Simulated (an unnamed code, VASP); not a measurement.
**Two plane-wave programs on H5C3**

The input INCAR:

```
ALGO     = Normal         # electronic algorithm
EDIFF    = 1E-6           # SCF threshold, eV
EDIFFG   = -0.05          # ionic threshold
ENCUT    = 600            # plane-wave cutoff, eV
GGA      = PE             # functional
IBRION   = 2              # ionic algorithm
ISIF     = 3              # what is computed and relaxed
ISMEAR   = 0              # smearing method
IVDW     = 12             # dispersion correction
LASPH    = True           # aspherical terms in the spheres
LCHARG   = False          # write CHGCAR
LREAL    = Auto         
LWAVE    = False          # write WAVECAR
NELM     = 100            # most SCF steps
NSW      = 90             # ionic steps
PREC     = Accurate       # precision mode
SIGMA    = 0.1            # smearing width, eV
```

File KPOINTS:

```
k-points
0
Gamma
  4 4 4
```

POSCAR

```
H5C3
1.0
    6.3384500000      0.0000000000      0.0000000000
    3.0388240149      5.6288960650      0.0000000000
    2.4521501571      0.2551786702      7.0807096412
H C
20 12
Direct
    0.1064000000      0.7652000000      0.2198000000
    0.8936000000      0.2348000000      0.7802000000
    0.8170000000      0.6224000000      0.2286000000
    0.1830000000      0.3776000000      0.7714000000
    0.0715000000      0.1756000000      0.1320000000
    0.9285000000      0.8244000000      0.8680000000
    0.9115000000      0.2130000000      0.3733000000
    0.0885000000      0.7870000000      0.6267000000
    0.3762000000      0.8944000000      0.2985000000
    0.6238000000      0.1056000000      0.7015000000
    0.2798000000      0.1016000000      0.4682000000
    0.7202000000      0.8984000000      0.5318000000
    0.5409000000      0.1508000000      0.0482000000
    0.4591000000      0.8492000000      0.9518000000
    0.6884000000      0.0436000000      0.2295000000
    0.3116000000      0.9564000000      0.7705000000
    0.5572000000      0.4839000000      0.1482000000
    0.4428000000      0.5161000000      0.8518000000
    0.4429000000      0.4237000000      0.3884000000
    0.5571000000      0.5763000000      0.6116000000
    0.1696000000      0.5747000000      0.2341000000
    0.8304000000      0.4253000000      0.7659000000
    0.0077000000      0.4942000000      0.2408000000
    0.9923000000      0.5058000000      0.7592000000
    0.0688000000      0.2361000000      0.2636000000
    0.9312000000      0.7639000000      0.7364000000
    0.3121000000      0.0854000000      0.3152000000
    0.6879000000      0.9146000000      0.6848000000
    0.5102000000      0.1652000000      0.2020000000
    0.4898000000      0.8348000000      0.7980000000
    0.4290000000      0.4142000000      0.2464000000
    0.5710000000      0.5858000000      0.7536000000
```

Input for the unnamed code:

```yaml
crystal:
  lattice:
    - [6.33845, 0.0, 0.0]
    - [3.0388240149, 5.628896065, 0.0]
    - [2.4521501571, 0.2551786702, 7.0807096412]
  atoms:
    - { symbol: H, position: [0.1064, 0.7652, 0.2198] }
    - { symbol: H, position: [0.8936, 0.2348, 0.7802] }
    - { symbol: H, position: [0.817, 0.6224, 0.2286] }
    - { symbol: H, position: [0.183, 0.3776, 0.7714] }
    - { symbol: H, position: [0.0715, 0.1756, 0.132] }
    - { symbol: H, position: [0.9285, 0.8244, 0.868] }
    - { symbol: H, position: [0.9115, 0.213, 0.3733] }
    - { symbol: H, position: [0.0885, 0.787, 0.6267] }
    - { symbol: H, position: [0.3762, 0.8944, 0.2985] }
    - { symbol: H, position: [0.6238, 0.1056, 0.7015] }
    - { symbol: H, position: [0.2798, 0.1016, 0.4682] }
    - { symbol: H, position: [0.7202, 0.8984, 0.5318] }
    - { symbol: H, position: [0.5409, 0.1508, 0.0482] }
    - { symbol: H, position: [0.4591, 0.8492, 0.9518] }
    - { symbol: H, position: [0.6884, 0.0436, 0.2295] }
    - { symbol: H, position: [0.3116, 0.9564, 0.7705] }
    - { symbol: H, position: [0.5572, 0.4839, 0.1482] }
    - { symbol: H, position: [0.4428, 0.5161, 0.8518] }
    - { symbol: H, position: [0.4429, 0.4237, 0.3884] }
    - { symbol: H, position: [0.5571, 0.5763, 0.6116] }
    - { symbol: C, position: [0.1696, 0.5747, 0.2341] }
    - { symbol: C, position: [0.8304, 0.4253, 0.7659] }
    - { symbol: C, position: [0.0077, 0.4942, 0.2408] }
    - { symbol: C, position: [0.9923, 0.5058, 0.7592] }
    - { symbol: C, position: [0.0688, 0.2361, 0.2636] }
    - { symbol: C, position: [0.9312, 0.7639, 0.7364] }
    - { symbol: C, position: [0.3121, 0.0854, 0.3152] }
    - { symbol: C, position: [0.6879, 0.9146, 0.6848] }
    - { symbol: C, position: [0.5102, 0.1652, 0.202] }
    - { symbol: C, position: [0.4898, 0.8348, 0.798] }
    - { symbol: C, position: [0.429, 0.4142, 0.2464] }
    - { symbol: C, position: [0.571, 0.5858, 0.7536] }
basis:
  ecutwfc: 420
kpoints:
  mp_grid: { grid: [4, 4, 4] }
hamiltonian:
  xc: pbe
  dispersion: d3bj
scf:
  occupations: { method: gaussian, width: 0.1 }
output:
  forces: true
  stress: true
  eigenvalues: true
relax:
  adjacent_minimum: "off"
  f_tol: 0.05
  max_steps: 70
  cell: { stress_tol: 0.5 }
```

Alike in both runs: task relaxation of cell and atoms; functional PBE; dispersion D3(BJ); k mesh 4 × 4 × 4; occupations gaussian, width 0.1 eV; no spin polarisation.

|  | VASP | unnamed code |
| --- | --- | --- |
| version | VASP 6.6.1 | unnamed code |
| potentials or method | VASP PAW PBE potentials, release 64 (H, C) | scalar-relativistic, plane waves, PAW |
| plane-wave cutoff (eV) | 600 | 420 |
| valence electrons in the cell | 68 | 68 |

The unnamed code gave:

| Property | Result |
| --- | --- |
| gap on the k mesh at the Fermi level, each at its own relaxed structure (eV) | 4.58 |
| relaxed volume (Å³/atom) | 7.91 |
| relaxed length of the cell vector where the two differ most in proportion (Å) | 7.493 |

**Question.** Estimate VASP's values.

**Answer.** gap on the k mesh at the Fermi level, each at its own relaxed structure (eV): 4.58; relaxed volume (Å³/atom): 7.89; relaxed length of the cell vector where the two differ most in proportion (Å): 7.474.

Cost of the runs:

|  | unnamed code | VASP |
| --- | --- | --- |
| wall time | 23 s | not given |
| run on | 8 threads | 1 core |
| processor | Arm Neoverse V2 | Intel Xeon 6975P-C (Granite Rapids) |
| launch command | `dft run input.yaml --threads 8 --pin off --max-ram 16384MiB --backend cpu --events-out ev --progress --plain --runs-dir out` | `mpirun -np 1 vasp_std > vasp.out` |

Each time is that of a single run on a host shared with other jobs, which can slow it. The unnamed code's time covers its whole relaxation, of 5 steps. The unnamed code was a development build. These times show the scale of the cost.
